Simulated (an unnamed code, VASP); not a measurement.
**One calculation of Mg2ZnO3, two programs**

File POSCAR:

```
Mg2ZnO3
1.0
    3.0329990000      0.0000000000      0.0000000000
   -1.5164990000      2.6266540000      0.0000000000
    0.0000000000      0.0000000000      7.4033160000
Mg Zn O
2 1 3
Direct
    0.3333333333      0.6666666667      0.6658000000
    0.6996373337      0.3333333333      0.3342000000
    0.0000000000      0.0000000000      0.0000000000
    0.3333333333      0.6666666667      0.1726190000
    0.6666666667      0.3333333333      0.8273810000
    0.0000000000      0.0000000000      0.5000000000
```

The input INCAR.step1:

```
  ALGO = Normal
  EDIFF = 1E-5
  ENCUT = 660
  GGA = PE
  GGA_COMPAT = F
  ISMEAR = 0
  LASPH = T
  LCHARG = F
  LREAL = F
  LWAVE = T
  NBANDS = 26
  NELM = 120
  PREC = Accurate
  SIGMA = 0.01
```

INCAR.step2

```
  ALGO = Normal
  EDIFF = 1E-6
  ENCUT = 660
  GGA_COMPAT = F
  ISIF = 2
  ISMEAR = 0
  ISTART = 1
  LASPH = T
  LCHARG = F
  LMIXTAU = T
  LREAL = F
  LWAVE = F
  METAGGA = R2SCAN
  NBANDS = 26
  NELM = 120
  PREC = Accurate
  SIGMA = 0.01
```

The input KPOINTS:

```
k-points
0
Gamma
  12 12 4
```

Input for the unnamed code:

```yaml
crystal:
  lattice:
    - [3.032999, 0.0, 0.0]
    - [-1.516499, 2.626654, 0.0]
    - [0.0, 0.0, 7.403316]
  atoms:
    - { symbol: Mg, position: [0.3333333333333333, 0.6666666666666666, 0.6658] }
    - { symbol: Mg, position: [0.6996373336533686, 0.3333333333333333, 0.3342] }
    - { symbol: Zn, position: [0.0, 0.0, 0.0] }
    - { symbol: O, position: [0.3333333333333333, 0.6666666666666666, 0.172619] }
    - { symbol: O, position: [0.6666666666666666, 0.3333333333333333, 0.827381] }
    - { symbol: O, position: [0.0, 0.0, 0.5] }
basis:
  ecutwfc: 550.0
kpoints:
  mp_grid:
    grid: [12, 12, 4]
hamiltonian:
  xc: r2scan
  pseudopotentials:
    kind: paw
scf:
  occupations:
    method: fixed
output:
  forces: true
```

Alike in both runs: task single point; functional r2SCAN; k mesh 12 × 12 × 4; no spin polarisation.

```csv
,VASP,unnamed code
version,VASP 6.6.1,unnamed code
potentials or method,"VASP PAW PBE potentials, release 64 (Mg, Zn, O), cutoff 660 eV","plane waves, PAW"
occupations,"gaussian, width 0.01 eV",fixed
valence electrons in the cell,34,50
```

The unnamed code gave:

* rms of the force components (eV/Å): 0.160

**Question.** Which values does VASP return?

**Answer.** rms of the force components (eV/Å): 0.152.

VASP's potentials were made for PBE, not for r2SCAN. Atom by atom the forces differ by 0.032 eV/Å (rms over components). VASP's potentials hold 34 valence electrons a cell and the unnamed code's 50, so a difference there can come from the potentials and not from the codes.
